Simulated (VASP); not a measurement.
Write the native input for VASP 6.6.1 that does the following.

| Item | Value |
| --- | --- |
| Task | single point |
| Functional | r2SCAN |
| Potentials or basis | VASP PAW PBE potentials, release 64 (Cd, Be, Na_pv) |
| Cutoff | 660 eV |
| k mesh | 10 × 10 × 4 |
| Occupations | fermi-dirac, width 0.0405 eV |
| Spin | no spin polarisation |
| Dipole correction | no |
| Further INCAR settings | ALGO = Normal; EDIFF = 1e-06; NBANDS = 30 |

The system is NaBeCd.

```
Cd Be Na
1.0
     4.06900    0.00000    0.00000
    -2.03450    3.52386    0.00000
     0.00000    0.00000    9.15132
Cd Be Na
2 2 2
Direct
  0.33333 0.66667 0.25000
  0.66667 0.33333 0.75000
  0.33333 0.66667 0.75000
  0.66667 0.33333 0.25000
  0.00000 0.00000 0.00000
  0.00000 0.00000 0.50000
```

The input as run:

POSCAR

```
NaBeCd
1.0
    4.0690014422     -0.0000002887      0.0000000000
   -2.0345004711      3.5238587613      0.0000000000
    0.0000000000      0.0000000000      9.1513240000
Cd Be Na
2 2 2
Direct
    0.3333333333      0.6666666667      0.2500000000
    0.6666666667      0.3333333333      0.7500000000
    0.3333333333      0.6666666667      0.7500000000
    0.6666666667      0.3333333333      0.2500000000
    0.0000000000      0.0000000000      0.0000000000
    0.0000000000      0.0000000000      0.5000000000
```

INCAR.step1

```
SYSTEM = NaBeCd
PREC = Accurate ; ENCUT = 660
ISMEAR = -1 ; SIGMA = 0.0405
LREAL = .False. ; LASPH = .True.
NELM = 120 ; NBANDS = 30
GGA = PE ; ALGO = Normal
EDIFF = 1E-5 ; LWAVE = .True.
LCHARG = .False. ; GGA_COMPAT = .False.
```

INCAR.step2

```
SYSTEM = NaBeCd
PREC = Accurate ; ENCUT = 660
EDIFF = 1E-6 ; ISMEAR = -1
SIGMA = 0.0405 ; LREAL = .False.
LASPH = .True. ; NELM = 120
ALGO = Normal ; ISIF = 2
LWAVE = .False. ; LCHARG = .False.
METAGGA = R2SCAN ; LMIXTAU = .True.
NBANDS = 30 ; ISTART = 1
GGA_COMPAT = .False.
```

KPOINTS

```
Automatic mesh
0
Gamma
  10 10 4
  0 0 0
```

Potentials or basis: VASP PAW PBE potentials, release 64 (Cd, Be, Na_pv).

Command:

```console
$ cat potpaw_PBE.64/Cd/POTCAR potpaw_PBE.64/Be/POTCAR potpaw_PBE.64/Na_pv/POTCAR > POTCAR
$ cp INCAR.step1 INCAR
$ mpirun -np 1 vasp_std > vasp.out
$ cp INCAR.step2 INCAR
$ mpirun -np 1 vasp_std > vasp.out
```

Results of the run:

| Quantity | Value |
| --- | --- |
| Pressure | 2.2 GPa |
| Band gap on the k mesh | zero (bands 21 and 22 overlap by 4.92 eV) |

Caveat: the PAW data sets were made with another functional, which shifts forces and pressure a little.

It took 13 min on 1 thread of Intel Xeon 8259CL, with other jobs on the host, peak memory 0.48 GiB.
